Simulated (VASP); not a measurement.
Here is a VASP 6.6.1 calculation.

The input POSCAR:

```
BAs
1.0
    0.0000000000      2.4875938840      2.2005638205
    2.4875938840      0.0000000000      2.2005638205
    2.4875938840      2.4875938840      0.0000000000
B As
1 1
Direct
    0.0000000000      0.0000000000      0.0000000000
    0.7500000000      0.7500000000      0.7500000000
```

INCAR.step1

```
PREC = Accurate
ENCUT = 520
ISMEAR = 0
SIGMA = 0.05
LREAL = False
LASPH = True
NELM = 80
NBANDS = 11
GGA = PE
ALGO = Normal
EDIFF = 1E-4
LWAVE = True
LCHARG = False
```

The input INCAR.step2:

```
PREC = Accurate
ENCUT = 520
EDIFF = 1E-6
ISMEAR = 0
SIGMA = 0.05
LREAL = False
LASPH = True
NELM = 80
ALGO = Normal
ISIF = 2
LWAVE = False
LCHARG = True
METAGGA = R2SCAN
LMIXTAU = True
LELF = True
LVHAR = True
NBANDS = 11
ISTART = 1
```

The input KPOINTS:

```
regular mesh
0
Gamma
  10 10 10
```

Potentials or basis: VASP PAW PBE potentials, release 64 (B, As).

Command:

```console
$ cat potpaw_PBE.64/B/POTCAR potpaw_PBE.64/As/POTCAR > POTCAR
$ cp INCAR.step1 INCAR
$ mpirun -np 1 vasp_std > vasp.out
$ cp INCAR.step2 INCAR
$ mpirun -np 1 vasp_std > vasp.out
```

(1) Estimate the band gap on the k mesh.

(2) What does it give for the pressure?

## Answers

(1) zero (bands 4 and 5 overlap by 0.46 eV).

(2) 0.8 GPa.

Caveat: the cell differs from its parent crystal (strain +0.040 along x and y, -0.080 along z); the stress differs along the axes, from -7 to 16 GPa; semilocal functionals underestimate gaps, and a narrow one can read as zero; the PAW data sets were made with another functional, which shifts forces and pressure a little.

Run time: the r2SCAN single point behind this (2 atoms in its input) needed 2 min of wall time on one MPI rank of AMD EPYC 7R13 (Zen 3). The host was shared with other jobs.
